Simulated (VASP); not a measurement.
# ScSb2P3 (P6/mmm) in VASP: notebook, part 2 of 2

VASP 6.6.1. The steps go on from the part before.

## 3. Single point, PBE

This run uses another cell than the first one, of 23.98 Å³/atom.

INCAR reads:

```
SYSTEM = ScSb2P3
ALGO     = Normal         ! electronic algorithm
EDIFF    = 1E-6           ! SCF threshold, eV
ENCUT    = 500            ! plane-wave cutoff, eV
GGA      = PE             ! functional
GGA_COMPAT= .FALSE.      
ISIF     = 2              ! what is computed and relaxed
ISMEAR   = 0              ! smearing method
LASPH    = .TRUE.         ! aspherical terms in the spheres
LCHARG   = .TRUE.         ! write CHGCAR
LELF     = .TRUE.         ! ELF
LREAL    = .FALSE.        ! projectors in reciprocal space
LVHAR    = .TRUE.       
LWAVE    = .FALSE.        ! write WAVECAR
NBANDS   = 27             ! bands
NELM     = 120            ! most SCF steps
PREC     = Accurate       ! precision mode
SIGMA    = 0.1            ! smearing width, eV
```

KPOINTS reads:

```
k-points
0
G
  3 3 4
  0 0 0
```

POSCAR reads:

```
ScSb2P3
1.0
    6.0026699600      0.0000000000      0.0000000000
   -3.0013349800      5.1984646700      0.0000000000
    0.0000000000      0.0000000000      4.6107747300
Sc Sb P
1 2 3
Direct
    0.0000000000      0.0000000000      0.0000000000
    0.6666666700      0.3333333300      0.0000000000
    0.3333333300      0.6666666700      0.0000000000
    0.5000000000      0.0000000000      0.5000000000
    0.5000000000      0.5000000000      0.5000000000
    0.0000000000      0.5000000000      0.5000000000
```

Potentials or basis: VASP PAW PBE potentials, release 64 (Sc_sv, Sb, P).

The run is started by

```
> cat potpaw_PBE.64/Sc_sv/POTCAR potpaw_PBE.64/Sb/POTCAR potpaw_PBE.64/P/POTCAR > POTCAR
> mpirun -np 1 vasp_std > vasp.out
```

OUTCAR:

```text
SYSTEM = ScSb2P3
   EDIFF = 1E-6
   ENCUT = 500
   GGA = PE
   ISIF = 2
   ISMEAR = 0
   LASPH = .TRUE.
   LREAL = .FALSE.
   NELM = 120
   PREC = Accurate

 ion  position               nearest neighbor table
   1  0.000  0.000  0.000-   2 3.47   3 3.47   3 3.47   2 3.47   2 3.47   3 3.47
   2  0.667  0.333  0.000-   4 2.88   4 2.88   6 2.88   6 2.88   5 2.88   5 2.88   3 3.47   1 3.47
                             3 3.47   1 3.47   1 3.47   3 3.47
   3  0.333  0.667  0.000-   4 2.88   4 2.88   6 2.88   6 2.88   5 2.88   5 2.88   2 3.47   1 3.47
                             2 3.47   1 3.47   1 3.47   2 3.47
   4  0.500  0.000  0.500-   2 2.88   3 2.88   2 2.88   3 2.88
   5  0.500  0.500  0.500-   2 2.88   3 2.88   2 2.88   3 2.88
   6  0.000  0.500  0.500-   2 2.88   3 2.88   2 2.88   3 2.88

  LATTYP: Found a hexagonal cell.
 ALAT       =     6.0026699600
 C/A-ratio  =     0.7681206464

  Lattice vectors:

 A1 = (   6.0026699600,   0.0000000000,   0.0000000000)
 A2 = (  -3.0013349800,   5.1984646700,   0.0000000000)
 A3 = (   0.0000000000,   0.0000000000,   4.6107747300)

Analysis of symmetry for initial positions (statically):
=====================================================================
 Subroutine PRICEL returns:
 Original cell was already a primitive cell.

 Routine SETGRP: Setting up the symmetry group for a
 hexagonal supercell.

 Subroutine GETGRP returns: Found 24 space group operations
 (whereof 24 operations were pure point group operations)
 out of a pool of 24 trial point group operations.

The static configuration has the point symmetry D_6h.

Analysis of symmetry for dynamics (positions and initial velocities):
=====================================================================
 Subroutine PRICEL returns:
 Original cell was already a primitive cell.

 Routine SETGRP: Setting up the symmetry group for a
 hexagonal supercell.

 Subroutine GETGRP returns: Found 24 space group operations
 (whereof 24 operations were pure point group operations)
 out of a pool of 24 trial point group operations.
[... 116 lines left out ...]
  Thomas-Fermi vector in A             =   2.165756
   LORBIT       =      0    0 simple, 1 ext, 2 COOP (PROOUT), +10 PAW based schemes
   GGA     = PE    functional components
   LHFCALC =     F    Hartree Fock is set to
   AEXX    =    0.0000 exact exchange contribution
   IVDW    =     0    specifies the selected vdW correction
   LEPSILON=     F    determine dielectric tensor
   LRPA    =     F    only Hartree local field effects (RPA)
 non-spin polarized calculation
 Gauss-broadening in eV      SIGMA  =   0.10
  energy-cutoff  :      500.00
  volume of cell :      143.88
 maximum number of plane-waves:      3657
 NGX is ok and might be reduce to    48
   NGX = 21   NGY = 21   NGZ = 17

 number of electron      36.0000002 magnetization

 Free energy of the ion-electron system (eV)
  ---------------------------------------------------
  ext. energy  EPLUGINS =         0.00000000
  ---------------------------------------------------
  free energy    TOTEN  =       -27.39019479 eV

  energy without entropy =      -27.37574612  energy(sigma->0) =      -27.38297046

 E-fermi :   6.2878     XC(G=0):  -9.7826

 val. band max:        6.0546250653   @ k =   0.3333   0.0000   0.0000
 cond. band min:       6.3123498249   @ k =   0.3333   0.0000   0.5000
 fundamental gap:      0.2577247596
 Fermi energy:         6.2878055152

 k-point     1 :       0.0000    0.0000    0.0000
  band No.  band energies     occupation
      1     -44.8046      2.00000
      2     -23.4651      2.00000
      3     -23.3504      2.00000
      4     -23.3504      2.00000
      5      -7.0497      2.00000
      6      -3.1087      2.00000
[... 259 lines left out ...]
     26       8.8154      0.00000
     27       8.8154      0.00000

------------------------ aborting loop because EDIFF is reached ----------------------------------------

  FORCE on cell =-STRESS in cart. coord.  units (eV):
  Direction    XX          YY          ZZ          XY          YZ          ZX
  --------------------------------------------------------------------------------------
  -------------------------------------------------------------------------------------
  Total       -4.0671294     -4.0671294     -3.2299445      0.0000000      0.0000000      0.0000000
  in kB      -45.2902901    -45.2902900    -35.9676594      0.0000000      0.0000000      0.0000000
  external PRESSURE =     -42.1827465 kB  Pullay stress =       0.0000000 kB

 VOLUME and BASIS-vectors are now :
 -----------------------------------------------------------------------------
  energy-cutoff  :      500.00
  volume of cell :      143.88
      direct lattice vectors                 reciprocal lattice vectors
     6.002669960  0.000000000  0.000000000     0.166592534  0.096182245  0.000000000
    -3.001334980  5.198464670  0.000000000     0.000000000  0.192364489  0.000000000
     0.000000000  0.000000000  4.610774730     0.000000000  0.000000000  0.216883292

 POSITION                                       TOTAL-FORCE (eV/Angst)
 -----------------------------------------------------------------------------------
      0.00000      0.00000      0.00000        -0.000000      0.000000      0.000000
      3.00134      1.73282      0.00000         0.000000     -0.000000      0.000000
     -0.00000      3.46564      0.00000        -0.000000      0.000000      0.000000
      3.00133      0.00000      2.30539        -0.000000      0.000000      0.000000
      1.50067      2.59923      2.30539        -0.000000      0.000000      0.000000
     -1.50067      2.59923      2.30539        -0.000000      0.000000      0.000000
 -----------------------------------------------------------------------------------
    total drift:                               -0.000000     -0.000000     -0.000000

  FREE ENERGIE OF THE ION-ELECTRON SYSTEM (eV)
  ---------------------------------------------------
  free  energy   TOTEN  =       -27.3901947943 eV

  energy  without entropy=      -27.3757461224  energy(sigma->0) =      -27.38297046
```

stdout:

```text
POSCAR found type information on POSCAR ScSbP
 POSCAR found :  3 types and       6 ions
 scaLAPACK will be used
 LDA part: xc-table for (Slater+PW92), standard interpolation
 POSCAR, INCAR and KPOINTS ok, starting setup
 FFT: planning ... GRIDC
 FFT: planning ... GRID_SOFT
 FFT: planning ... GRID
 WAVECAR not read
 entering main loop
```

Run time: 38 s. Hardware: 1 thread of AMD EPYC 9R45 (Zen 5), shared host; peak memory 0.25 GiB.

What came out:

- Free energy: -27.3902 eV
- Pressure: -4.2 GPa
- Band gap on the k mesh: zero (bands 18 and 19 overlap by 1.62 eV)

Levels at points of the mesh, in eV from the Fermi level:
| k point | band 16 | band 17 | band 18 | band 19 | band 20 | band 21 |
| --- | --- | --- | --- | --- | --- | --- |
| (0.00, 0.00, 0.00) | -1.32 | -1.32 | -1.13 | -0.53 | 0.58 | 0.58 |
| (0.00, 0.00, 0.50) | -1.10 | 0.72 | 1.09 | 1.09 | 1.10 | 1.15 |

Caveat: the k points lie up to 0.40 Å⁻¹ apart, too coarse for converged energies and pressures of a metal; spin-orbit coupling is left out, which moves the levels of the heavy elements.
